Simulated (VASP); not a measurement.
Here is a VASP 6.6.1 calculation.

Contents of POSCAR:

```
Au
1.0
    0.0000000000      2.0605283665      2.0605283665
    2.0605283665      0.0000000000      2.0605283665
    2.0605283665      2.0605283665      0.0000000000
Au
1
Direct
    0.0000000000      0.0000000000      0.0000000000
```

Contents of INCAR.step1:

```
SYSTEM = Au
PREC = Accurate
ENCUT = 550
ISMEAR = -1
SIGMA = 0.0994
LREAL = .False.
LASPH = .True.
NELM = 120
NBANDS = 12
GGA = PE
ALGO = Normal
EDIFF = 1E-5
LWAVE = .True.
LCHARG = .False.
GGA_COMPAT = .False.
```

The input INCAR.step2:

```
SYSTEM = Au
PREC = Accurate
ENCUT = 550
EDIFF = 1E-6
ISMEAR = -1
SIGMA = 0.0994
LREAL = .False.
LASPH = .True.
NELM = 120
ALGO = Normal
ISIF = 2
LWAVE = .False.
LCHARG = .False.
METAGGA = R2SCAN
LMIXTAU = .True.
NBANDS = 12
ISTART = 1
GGA_COMPAT = .False.
```

Contents of KPOINTS:

```
regular mesh
0
Gamma
  7 7 7
  0 0 0
```

Potentials or basis: VASP PAW PBE potentials, release 64 (Au).

Command:

```console
$ cat potpaw_PBE.64/Au/POTCAR > POTCAR
$ cp INCAR.step1 INCAR
$ mpirun -np 1 vasp_std > vasp.out
$ cp INCAR.step2 INCAR
$ mpirun -np 1 vasp_std > vasp.out
```

Q: Estimate the pressure.

A: 0.3 GPa.

Q: Predict the band gap on the k mesh.

A: Zero (an odd number of electrons rules out a gap without spin polarisation).

Caveat: the k points lie up to 0.38 Å⁻¹ apart, too coarse for converged energies and pressures of a metal; the PAW data sets were made with another functional, which shifts forces and pressure a little; spin-orbit coupling is left out, which moves the levels of the heavy elements.

Time and hardware: the r2SCAN single point behind this took 16 s (wall time) on one MPI rank of Intel Xeon 8481C. The host was shared, so the time is rough.
